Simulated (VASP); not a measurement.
Set up this calculation in VASP 6.6.1, as the native input.

| Item | Value |
| --- | --- |
| Task | single point |
| Functional | PBEsol |
| Potentials or basis | VASP PAW PBE potentials, release 64 (Rb_sv, Cl, H) |
| Cutoff | 400 eV |
| k mesh | 6 × 6 × 1 |
| Occupations | gaussian, width 0.05 eV |
| Spin | collinear spin |
| Starting moments | [0.0, 0.0, 0.0, 0.0, 0.0, 0.0, 1.0] μB |
| Dipole correction | yes |
| Further INCAR settings | ALGO = Normal; EDIFF = 1e-06; NBANDS = 38; NELMDL = -8 |

The structure of Rb3HCl3 lies in POSCAR:

```
Rb3HCl3
1.0
    4.6301352032      0.0000000000      0.0000000000
    0.0000000000      4.6301352032      0.0000000000
    0.0000000000      0.0000000000     25.5480000000
Rb Cl H
3 3 1
Direct
    0.5000000000      0.5000000000      0.3327070612
    0.0000000000      0.0000000000      0.4587192625
    0.5000000000      0.5000000000      0.5907450414
    0.0000000000      0.0000000000      0.3327070612
    0.5000000000      0.5000000000      0.4606298427
    0.0000000000      0.0000000000      0.5842372362
    0.0000000000      0.0000000000      0.6738619111
```

One way to write it, as run:

INCAR

```
SYSTEM = Rb3HCl3
ALGO = Normal ; DIPOL = 0.5 0.5 0.491
EDIFF = 1E-6 ; ENCUT = 400
GGA = PS ; GGA_COMPAT = .FALSE.
IDIPOL = 3 ; ISIF = 2
ISMEAR = 0 ; ISPIN = 2
LASPH = .TRUE. ; LCHARG = .FALSE.
LDIPOL = .TRUE. ; LORBIT = 11
LREAL = .FALSE. ; LWAVE = .FALSE.
MAGMOM = 0 0 0 0 0 0 1 ; NBANDS = 38
NELM = 200 ; NELMDL = -8
PREC = Accurate ; SIGMA = 0.05
```

KPOINTS

```
k-points
0
G
  6 6 1
  0 0 0
```

Potentials or basis: VASP PAW PBE potentials, release 64 (Rb_sv, Cl, H).

Run with:

```bash
$ cat potpaw_PBE.64/Rb_sv/POTCAR potpaw_PBE.64/Cl/POTCAR potpaw_PBE.64/H/POTCAR > POTCAR
$ mpirun -np 1 vasp_std > vasp.out
```

Results of the run:

- Largest force: 0.058 eV/Å
- Band gap on the k mesh: 2.18 eV (least direct gap 2.38 eV)
- Net moment: 1.00 μB per cell
- Site moments: Rb +0.00, -0.00 (each value once); Cl +0.00, +0.10 (each value once); H +0.33 μB
- Valence electrons inside the program's atomic spheres: Rb 7.31, 7.32 (each value once); Cl 5.11, 5.09 (each value once); H 0.39

Caveat: the PAW data sets were made with another functional, which shifts forces and pressure a little.

Run time: 12 min on 1 thread of Intel(R) Xeon(R) Platinum 8259CL CPU @ 2.50GHz (Skylake/Cascade Lake), with other jobs on the host, peak memory 0.62 GiB.
